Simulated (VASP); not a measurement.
# PbO (P6_3mc) in VASP: settings compared

Aim: see how the results for PbO move with the level of theory and the settings. Levels: LDA, PBE. Tasks: relaxation of cell and atoms, single point.

Program: VASP 6.6.1. These are calculated values, not measurements. Logs are shortened: lines on timing, memory, paths and dates and some standing lists are left out, and cuts for length are marked.

## (1) The cell of the first run

It takes space group P6_3mc (No. 186, hexagonal). The conventional cell has a = 4.198 Å, b = 4.198 Å, c = 5.856 Å, α = 90.00°, β = 90.00°, γ = 120.00°. Pb (site symmetry 3m) has 4 O at 2.36 to 2.49 Å within 3.1 Å. O (site symmetry 3m) has 4 Pb at 2.36 to 2.49 Å within 3.1 Å.

## (2) Relaxation of cell and atoms, LDA

INCAR reads:

```
ALGO = Normal ; EDIFF = 1E-6
EDIFFG = -0.005 ; ENCUT = 600
IBRION = 2 ; ISIF = 3
ISMEAR = -1 ; LASPH = T
LCHARG = F ; LREAL = F
LWAVE = F ; NELM = 100
NSW = 80 ; PREC = Accurate
SIGMA = 0.02
```

KPOINTS reads:

```
k-points
0
Gamma
  6 6 4
```

POSCAR reads:

```
PbO
1.0
    4.1983844624      0.0000000000      0.0000000000
   -2.0991922312      3.6359075993      0.0000000000
    0.0000000000      0.0000000000      5.8555812354
Pb O
2 2
Direct
    0.3333333333      0.6666666667     -0.0141857210
    0.6666666667      0.3333333333      0.4858142790
    0.3333333333      0.6666666667      0.3891857210
    0.6666666667      0.3333333333      0.8891857210
```

Potentials or basis: VASP PAW LDA potentials, release 64 (Pb_d, O).

On the command line:

```console
$ cat potpaw_LDA.64/Pb_d/POTCAR potpaw_LDA.64/O/POTCAR > POTCAR
$ mpirun -np 1 vasp_std > vasp.out
```

OUTCAR:

```text
EDIFF = 1E-6
   EDIFFG = -0.005
   ENCUT = 600
   IBRION = 2
   ISIF = 3
   ISMEAR = -1
   LASPH = T
   LREAL = F
   NELM = 100
   NSW = 80
   PREC = Accurate

 ion  position               nearest neighbor table
   1  0.333  0.667  0.986-   3 2.36   4 2.49   4 2.49   4 2.49   2 3.80   2 3.80   2 3.80   2 3.80
                             2 3.80   2 3.80
   2  0.667  0.333  0.486-   4 2.36   3 2.49   3 2.49   3 2.49   1 3.80   1 3.80   1 3.80   1 3.80
                             1 3.80   1 3.80
   3  0.333  0.667  0.389-   1 2.36   2 2.49   2 2.49   2 2.49
   4  0.667  0.333  0.889-   2 2.36   1 2.49   1 2.49   1 2.49

  LATTYP: Found a hexagonal cell.
 ALAT       =     4.1983844624
 C/A-ratio  =     1.3947224910

  Lattice vectors:

 A1 = (   4.1983844624,   0.0000000000,   0.0000000000)
 A2 = (  -2.0991922312,   3.6359075993,   0.0000000000)
 A3 = (   0.0000000000,   0.0000000000,   5.8555812354)

Analysis of symmetry for initial positions (statically):
=====================================================================
 Subroutine PRICEL returns:
 Original cell was already a primitive cell.

 Routine SETGRP: Setting up the symmetry group for a
 hexagonal supercell.

 Subroutine GETGRP returns: Found 12 space group operations
 (whereof  6 operations were pure point group operations)
 out of a pool of 24 trial point group operations.

The static configuration has the point symmetry C_3v.
 The point group associated with its full space group is C_6v.

Analysis of symmetry for dynamics (positions and initial velocities):
=====================================================================
 Subroutine PRICEL returns:
 Original cell was already a primitive cell.

 Routine SETGRP: Setting up the symmetry group for a
 hexagonal supercell.

 Subroutine GETGRP returns: Found 12 space group operations
 (whereof  6 operations were pure point group operations)
 out of a pool of 24 trial point group operations.

The dynamic configuration has the point symmetry C_3v.
 The point group associated with its full space group is C_6v.

 Subroutine INISYM returns: Found 12 space group operations
 (whereof  6 operations are pure point group operations),
 and found     1 'primitive' translations

----------------------------------------------------------------------------------------

                                     Primitive cell

  volume of cell :      89.3851

  direct lattice vectors                    reciprocal lattice vectors
     4.198384462  0.000000000  0.000000000     0.238186857  0.137517246  0.000000000
    -2.099192231  3.635907599  0.000000000     0.000000000  0.275034492  0.000000000
     0.000000000  0.000000000  5.855581235     0.000000000  0.000000000  0.170777240

  length of vectors
     4.198384462  4.198384462  5.855581235     0.275034492  0.275034492  0.170777240

  position of ions in fractional coordinates (direct lattice)
     0.333333333  0.666666667  0.985814279
     0.666666667  0.333333333  0.485814279
     0.333333333  0.666666667  0.389185721
     0.666666667  0.333333333  0.889185721

  ion indices of the primitive-cell ions
   primitive index   ion index
                 1           1
                 2           2
                 3           3
                 4           4

----------------------------------------------------------------------------------------

 KPOINTS: k-points

Automatic generation of k-mesh.
 Grid dimensions read from file:
 generate k-points for:    6    6    4

 Generating k-lattice:

  Cartesian coordinates                     Fractional coordinates (reciprocal lattice)
     0.039697810  0.022919541  0.000000000     0.166666667  0.000000000  0.000000000
     0.000000000  0.045839082  0.000000000     0.000000000  0.166666667  0.000000000
     0.000000000  0.000000000  0.042694310     0.000000000  0.000000000  0.250000000

  Length of vectors
     0.045839082  0.045839082  0.042694310

  Shift w.r.t. Gamma in fractional coordinates (k-lattice)
     0.000000000  0.000000000  0.000000000

 Subroutine IBZKPT returns following result:
 ===========================================

 Found     21 irreducible k-points:

 Following reciprocal coordinates:
            Coordinates               Weight
  0.000000  0.000000  0.000000      1.000000
  0.166667  0.000000  0.000000      6.000000
  0.333333  0.000000  0.000000      6.000000
  0.500000 -0.000000  0.000000      3.000000
  0.166667  0.166667  0.000000      6.000000
  0.333333  0.166667  0.000000     12.000000
[... 13 lines left out ...]
  0.333333  0.166667  0.500000     12.000000
  0.333333  0.333333  0.500000      2.000000
   k-points           NKPTS =     21   k-points in BZ     NKDIM =     21   number of bands    NBANDS=     24
   number of dos      NEDOS =    301   number of ions     NIONS =      4
   total plane-waves  NPLWV =  62208
   dimension x,y,z NGX =    36 NGY =   36 NGZ =   48
   dimension x,y,z NGXF=    72 NGYF=   72 NGZF=   96
   ions per type =               2   2
   NGX,Y,Z   is equivalent  to a cutoff of  14.26, 14.26, 13.63 a.u.
   NGXF,Y,Z  is equivalent  to a cutoff of  28.51, 28.51, 27.26 a.u.
 SYSTEM =  unknown system
   PREC   = accura    normal or accurate (medium, high low for compatibility)
   ISTART =      0    job   : 0-new  1-cont  2-samecut
   ICHARG =      2    charge: 1-file 2-atom 10-const
   ISPIN  =      1    spin polarized calculation?
   LNONCOLLINEAR =      F non collinear calculations
   LSORBIT =      F    spin-orbit coupling
   LASPH  =      T    aspherical Exc in radial PAW
   ENCUT  =  600.0 eV  44.10 Ry    6.64 a.u.   8.39  8.39 11.70*2*pi/ulx,y,z
   NELM   =    100;   NELMIN=  2; NELMDL= -5     # of ELM steps
   EDIFF  = 0.1E-05   stopping-criterion for ELM
   LREAL  =      F    real-space projection
   EDIFFG = -.5E-02   stopping-criterion for IOM
   NSW    =     80    number of steps for IOM
   IBRION =      2    ionic relax: 0-MD 1-quasi-New 2-CG
   NFREE  =      1    steps in history (QN), initial steepest desc. (CG)
   ISIF   =      3    stress and relaxation
   ISYM   =      2    0-nonsym 1-usesym 2-fastsym
   POTIM  = 0.5000    time-step for ionic-motion
   TEBEG  =    0.0;   TEEND  =   0.0 temperature during run
   PSTRESS=    0.0 pullay stress
   NELECT =      40.0000    total number of electrons
   NUPDOWN=      -1.0000    fix difference up-down
   EMIN   =  10.00;   EMAX   =-10.00  energy-range for DOS
   EFERMI =   0.00;   METHOD = LEGACY
   ISMEAR =    -1;   SIGMA  =   0.02  broadening in eV -4-tet -1-fermi 0-gaus
   EFERMI_NEDOS =   21; number of points for ismear=-14 and -15
   IALGO  =     38    algorithm
   IMIX   =      4    mixing-type and parameters
     AMIX     =   0.40;   BMIX     =  1.00
     AMIX_MAG =   1.60;   BMIX_MAG =  1.00
  volume/ion in A,a.u.               =      22.35       150.80
  Fermi-wavevector in a.u.,A,eV,Ry     =   1.252198  2.366312 21.333946  1.568001
  Thomas-Fermi vector in A             =   2.386110
   LORBIT       =      0    0 simple, 1 ext, 2 COOP (PROOUT), +10 PAW based schemes
   GGA     = CA    functional components
   LHFCALC =     F    Hartree Fock is set to
   AEXX    =    0.0000 exact exchange contribution
   IVDW    =     0    specifies the selected vdW correction
   LEPSILON=     F    determine dielectric tensor
   LRPA    =     F    only Hartree local field effects (RPA)
 conjugate gradient relaxation of ions
 non-spin polarized calculation
  energy-cutoff  :      600.00
  volume of cell :       89.39
 maximum number of plane-waves:      3053
 NGX is ok and might be reduce to    36

--------------------------------------- Ionic step        1  -------------------------------------------

 number of electron      40.0000007 magnetization

 Free energy of the ion-electron system (eV)
  ---------------------------------------------------
  ext. energy  EPLUGINS =         0.00000000
  ---------------------------------------------------
  free energy    TOTEN  =       -23.43104930 eV

  energy without entropy =      -23.43104930  energy(sigma->0) =      -23.43104930

 E-fermi :   4.1925     XC(G=0):  -9.7283

 val. band max:        3.7421929601   @ k =   0.3333   0.3333   0.2500
 cond. band min:       5.6965976061   @ k =   0.5000  -0.0000   0.5000
 fundamental gap:      1.9544046460
 Fermi energy:         4.1925171813

 k-point     1 :       0.0000    0.0000    0.0000
  band No.  band energies     occupation
      1     -13.4564      2.00000
      2     -13.1776      2.00000
      3     -12.1381      2.00000
      4     -12.1381      2.00000
      5     -12.1112      2.00000
      6     -12.1112      2.00000
[... 663 lines left out ...]
  FREE ENERGIE OF THE ION-ELECTRON SYSTEM (eV)
  ---------------------------------------------------
  free  energy   TOTEN  =       -23.5536277669 eV

  energy  without entropy=      -23.5536277669  energy(sigma->0) =      -23.55362777

[... ionic steps 4 to 11 ...]

--------------------------------------- Ionic step       12  -------------------------------------------

 number of electron      40.0000005 magnetization

------------------------ aborting loop because EDIFF is reached ----------------------------------------

  FORCE on cell =-STRESS in cart. coord.  units (eV):
  Direction    XX          YY          ZZ          XY          YZ          ZX
  --------------------------------------------------------------------------------------
  -------------------------------------------------------------------------------------
  Total       -0.0471780     -0.0471780     -0.0012474      0.0000000      0.0000000     -0.0000000
  in kB       -0.9304002     -0.9304002     -0.0245992      0.0000000      0.0000000     -0.0000000
  external PRESSURE =      -0.6284665 kB  Pullay stress =       0.0000000 kB
[... 61 lines left out ...]
  energy  without entropy=      -23.5698134778  energy(sigma->0) =      -23.56981348

--------------------------------------- Ionic step       14  -------------------------------------------

 number of electron      40.0000005 magnetization

 Free energy of the ion-electron system (eV)
  ---------------------------------------------------
  ext. energy  EPLUGINS =         0.00000000
  ---------------------------------------------------
  free energy    TOTEN  =       -23.56981937 eV

  energy without entropy =      -23.56981937  energy(sigma->0) =      -23.56981937

 E-fermi :   5.4773     XC(G=0): -10.1969

 val. band max:        5.0273952962   @ k =   0.3333   0.3333   0.5000
 cond. band min:       6.6735383448   @ k =   0.5000  -0.0000   0.5000
 fundamental gap:      1.6461430486
 Fermi energy:         5.4773328036

 k-point     1 :       0.0000    0.0000    0.0000
  band No.  band energies     occupation
      1     -12.9247      2.00000
      2     -12.7421      2.00000
      3     -11.1945      2.00000
      4     -11.1945      2.00000
      5     -11.1484      2.00000
      6     -11.1484      2.00000
[... 587 lines left out ...]
  FREE ENERGIE OF THE ION-ELECTRON SYSTEM (eV)
  ---------------------------------------------------
  free  energy   TOTEN  =       -23.5698193739 eV

  energy  without entropy=      -23.5698193739  energy(sigma->0) =      -23.56981937

 reached required accuracy - stopping structural energy minimisation
```

Run time: 7.1 min. Hardware: 1 thread of Intel Xeon Platinum 8259CL at 2.50GHz (Skylake/Cascade Lake), shared host; peak memory 0.25 GiB.

What came out:

```
Free energy                           : -23.5698 eV
Relaxed volume                        : 20.29 Å³/atom
Relaxed cell                          : a = 4.145 Å, b = 4.145 Å, c = 5.455 Å, α = 90.00°, β = 90.00°, γ = 120.00°
Space group after relaxing (to 0.1 Å) : P6_3mc (No. 186)
Energy gained by relaxing             : 34.7 meV/atom
Ionic steps                           : 14
Pressure after relaxing               : 0.0 GPa
Largest force after relaxing          : 0.004 eV/Å
Band gap on the k mesh                : 1.65 eV (least direct gap 1.79 eV)
```

Forces in eV/Å, atoms in the order of the input:
```
Pb   0.000  0.000  0.004
Pb   0.000  0.000  0.004
O    0.000  0.000 -0.004
O    0.000  0.000 -0.004
```

The path:
```tsv
step	energy change (eV)	largest force (eV/Å)	pressure (GPa)	volume (Å³)
1	0.0000	0.0989	-5.39	89.39
2	-0.1000	0.2587	2.74	80.01
3	-0.1226	0.1398	-0.05	82.63
4	-0.1254	0.0811	-0.03	82.46
5	-0.1265	0.0204	0.02	82.26
6	-0.1285	0.0205	-0.03	82.21
7	-0.1337	0.0239	-0.08	82.02
8	-0.1378	0.0450	-0.17	81.61
9	-0.1386	0.0110	0.10	81.08
10	-0.1386	0.0142	0.09	81.12
11	-0.1387	0.0150	-0.18	81.36
12	-0.1387	0.0007	-0.06	81.24
13	-0.1388	0.0053	0.03	81.14
14	-0.1388	0.0037	0.02	81.17
```

Final structure:
```
Pb O
1.0
     4.14498    0.00000    0.00000
    -2.07249    3.58966    0.00000
     0.00000    0.00000    5.45538
Pb O
2 2
Cartesian
  0.0000 2.3931 5.3145
  2.0725 1.1966 2.5868
  0.0000 2.3931 2.1866
  2.0725 1.1966 4.9143
```

Caveat: the structure was generated, so it needn't be the stable form of PbO; spin-orbit coupling is left out, which moves the levels of the heavy elements. A k mesh can miss the band edges.

## (3) Single point, PBE

This run uses another cell than the first one, of 21.44 Å³/atom.

INCAR reads:

```
ALGO = Normal ; EDIFF = 1E-6
ENCUT = 600 ; GGA = PE
GGA_COMPAT = False ; ISIF = 2
ISMEAR = 0 ; LASPH = True
LCHARG = True ; LELF = True
LREAL = False ; LVHAR = True
LWAVE = False ; NBANDS = 28
NELM = 120 ; PREC = Accurate
SIGMA = 0.01
```

KPOINTS is that of step 2.

POSCAR reads:

```
PbO
1.0
    4.1968627715      0.0000000000      0.0000000000
   -2.0984313858      3.6345897763      0.0000000000
    0.0000000000      0.0000000000      5.6222891698
Pb O
2 2
Direct
    0.3333333333      0.6666666667     -0.0195315528
    0.6666666667      0.3333333333      0.4804684472
    0.3333333333      0.6666666667      0.3945315528
    0.6666666667      0.3333333333      0.8945315528
```

Potentials or basis: VASP PAW PBE potentials, release 64 (Pb_d, O).

On the command line:

```console
$ cat potpaw_PBE.64/Pb_d/POTCAR potpaw_PBE.64/O/POTCAR > POTCAR
$ mpirun -np 1 vasp_std > vasp.out
```

OUTCAR:

```text
EDIFF = 1E-6
   ENCUT = 600
   GGA = PE
   ISIF = 2
   ISMEAR = 0
   LASPH = True
   LREAL = False
   NELM = 120
   PREC = Accurate

 ion  position               nearest neighbor table
   1  0.333  0.667  0.980-   3 2.33   4 2.47   4 2.47   4 2.47   2 3.71   2 3.71   2 3.71   2 3.71
                             2 3.71   2 3.71
   2  0.667  0.333  0.480-   4 2.33   3 2.47   3 2.47   3 2.47   1 3.71   1 3.71   1 3.71   1 3.71
                             1 3.71   1 3.71
   3  0.333  0.667  0.395-   1 2.33   2 2.47   2 2.47   2 2.47
   4  0.667  0.333  0.895-   2 2.33   1 2.47   1 2.47   1 2.47

  LATTYP: Found a hexagonal cell.
 ALAT       =     4.1968627715
 C/A-ratio  =     1.3396409356

  Lattice vectors:

 A1 = (   4.1968627715,   0.0000000000,   0.0000000000)
 A2 = (  -2.0984313858,   3.6345897763,   0.0000000000)
 A3 = (   0.0000000000,   0.0000000000,   5.6222891698)

Analysis of symmetry for initial positions (statically):
=====================================================================
[... 171 lines left out ...]
  free energy    TOTEN  =       -20.86499255 eV

  energy without entropy =      -20.86499255  energy(sigma->0) =      -20.86499255

 E-fermi :   4.7684     XC(G=0):  -9.4402

 val. band max:        4.6354886055   @ k =   0.3333   0.3333   0.5000
 cond. band min:       6.5143646001   @ k =   0.5000   0.0000   0.5000
 fundamental gap:      1.8788759946
 Fermi energy:         4.7684255383

 k-point     1 :       0.0000    0.0000    0.0000
  band No.  band energies     occupation
      1     -13.1237      2.00000
      2     -12.9320      2.00000
      3     -11.4914      2.00000
      4     -11.4914      2.00000
      5     -11.4581      2.00000
      6     -11.4581      2.00000
[... 640 lines left out ...]
     27      14.9942      0.00000
     28      14.9942      0.00000

------------------------ aborting loop because EDIFF is reached ----------------------------------------

  FORCE on cell =-STRESS in cart. coord.  units (eV):
  Direction    XX          YY          ZZ          XY          YZ          ZX
  --------------------------------------------------------------------------------------
  -------------------------------------------------------------------------------------
  Total        1.1032839      1.1032839      1.6161495     -0.0000000     -0.0000000      0.0000000
  in kB       20.6112590     20.6112590     30.1924782     -0.0000000     -0.0000000      0.0000000
  external PRESSURE =      23.8049988 kB  Pullay stress =       0.0000000 kB

 VOLUME and BASIS-vectors are now :
 -----------------------------------------------------------------------------
  energy-cutoff  :      600.00
  volume of cell :       85.76
      direct lattice vectors                 reciprocal lattice vectors
     4.196862772  0.000000000  0.000000000     0.238273218  0.137567107  0.000000000
    -2.098431386  3.634589776  0.000000000     0.000000000  0.275134214  0.000000000
     0.000000000  0.000000000  5.622289170     0.000000000  0.000000000  0.177863495

 POSITION                                       TOTAL-FORCE (eV/Angst)
 -----------------------------------------------------------------------------------
     -0.00000      2.42306      5.51248        -0.000000      0.000000     -0.107637
      2.09843      1.21153      2.70133         0.000000     -0.000000     -0.107637
     -0.00000      2.42306      2.21817        -0.000000      0.000000      0.107637
      2.09843      1.21153      5.02932         0.000000     -0.000000      0.107637
 -----------------------------------------------------------------------------------
    total drift:                               -0.000000      0.000000      0.001997

  FREE ENERGIE OF THE ION-ELECTRON SYSTEM (eV)
  ---------------------------------------------------
  free  energy   TOTEN  =       -20.8649925524 eV

  energy  without entropy=      -20.8649925524  energy(sigma->0) =      -20.86499255
```

It took 34 s on 1 thread of Intel Xeon 8481C, shared host; peak memory 0.26 GiB.

Results:

```yaml
Free_energy: -20.8650 eV
Pressure: 2.4 GPa
Largest_force: 0.108 eV/Å
Band_gap_on_the_k_mesh: 1.88 eV (least direct gap 2.08 eV)
```

Forces in eV/Å, atoms in the order of the input:
```
Pb   0.000  0.000 -0.108
Pb   0.000  0.000 -0.108
O    0.000  0.000  0.108
O    0.000  0.000  0.108
```

Levels at points of the mesh, in eV from the valence-band top:
```tsv
k point	band 17	band 18	band 19	band 20	band 21	band 22	band 23	band 24
(0.00, 0.00, 0.00)	-2.91	-2.15	-2.15	-2.15	3.81	4.66	4.66	5.35
(0.50, 0.00, 0.00)	-2.98	-2.55	-0.97	-0.81	2.15	3.47	4.85	5.40
(0.00, 0.00, 0.50)	-2.52	-2.52	-1.58	-1.58	3.62	3.62	4.78	4.78
(0.50, 0.00, 0.50)	-2.65	-2.65	-0.66	-0.66	1.88	1.88	4.84	4.84
```

Caveat: the structure was generated, so it needn't be the stable form of PbO; spin-orbit coupling is left out, which moves the levels of the heavy elements. A k mesh can miss the band edges.
